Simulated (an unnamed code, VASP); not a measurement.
## K in VASP and in the unnamed code

File INCAR:

```
SYSTEM = K
ALGO     = Normal         ! electronic algorithm
EDIFF    = 1E-7           ! SCF threshold, eV
ENCUT    = 520            ! plane-wave cutoff, eV
GGA      = PE             ! functional
ISIF     = 2              ! what is computed and relaxed
ISMEAR   = -1             ! smearing method
LASPH    = .True.         ! aspherical terms in the spheres
LCHARG   = .False.        ! write CHGCAR
LREAL    = .False.        ! projectors in reciprocal space
LWAVE    = .False.        ! write WAVECAR
NBANDS   = 16             ! bands
NELM     = 60             ! most SCF steps
PREC     = Accurate       ! precision mode
SIGMA    = 0.1            ! smearing width, eV
```

KPOINTS

```
k-points
0
Gamma
  8 8 8
  0 0 0
```

The input POSCAR:

```
K
1.0
    0.0000000000      4.3854549529      4.3854549529
    4.3854549529      0.0000000000      4.3854549529
    4.3854549529      4.3854549529      0.0000000000
K
2
Direct
   -0.1250000000     -0.1250000000     -0.1250000000
    0.1250000000      0.1250000000      0.1250000000
```

Input for the unnamed code:

```yaml
crystal:
  lattice:
    - [0.0, 4.3854549529, 4.3854549529]
    - [4.3854549529, 0.0, 4.3854549529]
    - [4.3854549529, 4.3854549529, 0.0]
  atoms:
    - { symbol: K, position: [-0.125, -0.125, -0.125] }
    - { symbol: K, position: [0.125, 0.125, 0.125] }
kpoints:
  mp_grid: { grid: [8, 8, 8] }
scf:
  occupations: { method: fermi_dirac, width: 0.1 }
hamiltonian:
  xc: pbe
  pseudopotentials: { kind: all_electron, lapw: { basis_error: 0.001 } }
output:
  forces: true
  stress: true
  eigenvalues: true
  populations: true
```

Change from the starting cell: volume scaled by 0.76, LAPW.

Alike in both runs: task single point; functional PBE; k mesh 8 × 8 × 8; occupations fermi-dirac, width 0.1 eV; no spin polarisation.

```csv
,VASP,unnamed code
version,VASP 6.6.1,unnamed code
potentials or method,"VASP PAW PBE potentials, release 64 (K_sv), cutoff 520 eV","all-electron LAPW, scalar-relativistic"
```

```tsv
	VASP	unnamed code	unnamed code less VASP
pressure (GPa)	0.5	0.5	+0.01
```

The unnamed code ran all-electron here, and VASP with PAW potentials.

Time and hardware:

|  | VASP | unnamed code |
| --- | --- | --- |
| wall time | not given | 4.3 s |
| run on | 1 core | 1 thread |
| processor | AMD EPYC 9R45 (Zen 5) | Arm Neoverse V1 |
| launch command | `mpirun -np 1 vasp_std > vasp.out` | `dft run input.yaml --threads 1 --pin off --max-ram 2048MiB --backend cpu --events-out ev --progress --plain --runs-dir out` |

Each run was timed once on a shared host, so it is rough. A time includes anything else that the run computed. The unnamed code was a development build.
